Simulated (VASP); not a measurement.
Wanted: the native input for a VASP 6.6.1 run.

```yaml
Task: single point
Functional: PBE
Potentials_or_basis: VASP PAW PBE potentials, release 64 (Ba_sv, Pt, Pb_d, Se)
Cutoff: 500 eV
k_mesh: 3 × 3 × 2
Occupations: gaussian, width 0.15 eV
Spin: no spin polarisation
Dipole_correction: no
Further_INCAR_settings: ALGO = Normal; EDIFF = 1e-06; NBANDS = 35
```

The structure of BaPtPbSe3 lies in POSCAR:

```
BaPtPbSe3
1.0
    5.3539881565      0.0000000000      0.0000000000
   -2.6769940782      4.6366897551      0.0000000000
    0.0000000000      0.0000000000      8.1633623965
Ba Pt Pb Se
1 1 1 3
Direct
    0.6666666667      0.3333333333      0.0000000000
    0.3333333333      0.6666666667      0.5000000000
    0.3333333333      0.6666666667      0.0000000000
    0.0000000000      0.0000000000      0.5000000000
    0.6666666667      0.3333333333      0.3614833128
    0.6666666667      0.3333333333      0.6385166872
```

The cell was generated, and may not be a known phase.

These files were run (other wordings do the same):

INCAR

```
ALGO = Normal
EDIFF = 1E-6
ENCUT = 500
GGA = PE
GGA_COMPAT = F
ISIF = 2
ISMEAR = 0
LASPH = T
LCHARG = F
LREAL = F
LWAVE = F
NBANDS = 35
NELM = 120
PREC = Accurate
SIGMA = 0.15
```

KPOINTS

```
k-points
0
Gamma
  3 3 2
```

Potentials or basis: VASP PAW PBE potentials, release 64 (Ba_sv, Pt, Pb_d, Se).

Run with:

```sh
$ cat potpaw_PBE.64/Ba_sv/POTCAR potpaw_PBE.64/Pt/POTCAR potpaw_PBE.64/Pb_d/POTCAR potpaw_PBE.64/Se/POTCAR > POTCAR
$ mpirun -np 1 vasp_std > vasp.out
```

It gave:

```yaml
Pressure: 0.3 GPa
Largest_force: 0.044 eV/Å
Band_gap_on_the_k_mesh: zero (bands 26 and 27 overlap by 0.60 eV)
```

Caveat: the k points lie up to 0.45 Å⁻¹ apart, too coarse for converged energies and pressures of a metal; spin-orbit coupling is left out, which moves the levels of the heavy elements.

Run time: 120 s on 1 thread of Intel Xeon 8259CL (shared host), peak memory 0.29 GiB.
